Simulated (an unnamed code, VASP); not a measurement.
Two plane-wave programs on TaF4

```
Ta F
1.0
    -2.47331    2.47331    2.47331
     2.47331   -2.47331    2.47331
     2.47331    2.47331   -2.47331
Ta F
1 4
Cartesian
  0.0000 0.0000 0.0000
  1.1403 1.1403 1.1403
  -1.3330 1.3330 1.3330
  1.3330 1.3330 -1.3330
  1.3330 -1.3330 1.3330
```

Change from the starting cell: species swapped into the SiF4 type (I-43m, No. 217).

Alike in both runs: functional PBE; k mesh 3 × 3 × 3; occupations gaussian, width 0.15 eV; no spin polarisation.

The unnamed code relaxed the structure, and its values are those at the end. VASP's run is a single point on that final structure, the one shown.

```csv
,VASP,unnamed code
version,VASP 6.6.1,unnamed code
potentials or method,"VASP PAW PBE potentials, release 64 (Ta_sv_GW, F), cutoff 700 eV","scalar-relativistic, plane waves, PAW"
valence electrons in the cell,41,41
```

|  | VASP | unnamed code | unnamed code less VASP |
| --- | --- | --- | --- |
| gap on the k mesh at the Fermi level (eV) | none | none | - |
| pressure (GPa) | -0.6 | -0.2 | +0.38 |
| rms of the force components (eV/Å) | 0.039 | 0.003 | -0.0360 |

A gap of «none» marks a metal or a gap that the smearing closes. With one functional, cell and mesh, what is left measures potentials, basis and numerics.

The k mesh is coarse, so the values compare programs but aren't converged. Spin-orbit coupling is off throughout.

Time and hardware:

- unnamed code: 11 s of wall time on 1 thread of an Arm Neoverse V2, started by `dft run input.yaml --threads 1 --pin off --max-ram 2560MiB --backend cpu --events-out ev --progress --plain --runs-dir out`.

Each run was timed once on a host shared with other jobs, which can slow it. The unnamed code's time covers its whole relaxation, of 11 steps. The unnamed code was a development build.
